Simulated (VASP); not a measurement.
PaB, 2 atoms in the cell. It takes space group Fm-3m (No. 225, cubic). The conventional cell has a = 5.166 Å, b = 5.166 Å, c = 5.166 Å, α = 90.00°, β = 90.00°, γ = 90.00°. Pa (site symmetry m-3m) has 6 B at 2.58 Å within 3.4 Å. Within 3.4 Å of B (site symmetry m-3m) lie 6 Pa at 2.58 Å. 

- Program: VASP 6.6.1
- Task: single point
- Functional: PBEsol
- Potentials or basis: VASP PAW PBE potentials, release 64 (Pa, B)
- Cutoff: 520 eV
- k mesh: 10 × 10 × 10
- Occupations: gaussian, width 0.05 eV
- Spin: collinear spin
- Starting moments: [0.05, 0.0] μB
- Dipole correction: no
- Further INCAR settings: ALGO = Fast; EDIFF = 1e-06; NBANDS = 19

Potentials or basis: VASP PAW PBE potentials, release 64 (Pa, B).

The run is started by

```bash
$ cat potpaw_PBE.64/Pa/POTCAR potpaw_PBE.64/B/POTCAR > POTCAR
$ mpirun -np 1 vasp_std > vasp.out
```

Hardware: 1 thread of Intel(R) Xeon(R) Platinum 8259CL CPU @ 2.50GHz (Skylake/Cascade Lake), with other jobs on the host.

Task: Estimate the wall time of this run.

Result: Wall time 2.9 min on 1 thread of Intel(R) Xeon(R) Platinum 8259CL CPU @ 2.50GHz (Skylake/Cascade Lake), with other jobs on the host, peak memory 0.22 GiB. Counts: scf iterations 23, k points 47.
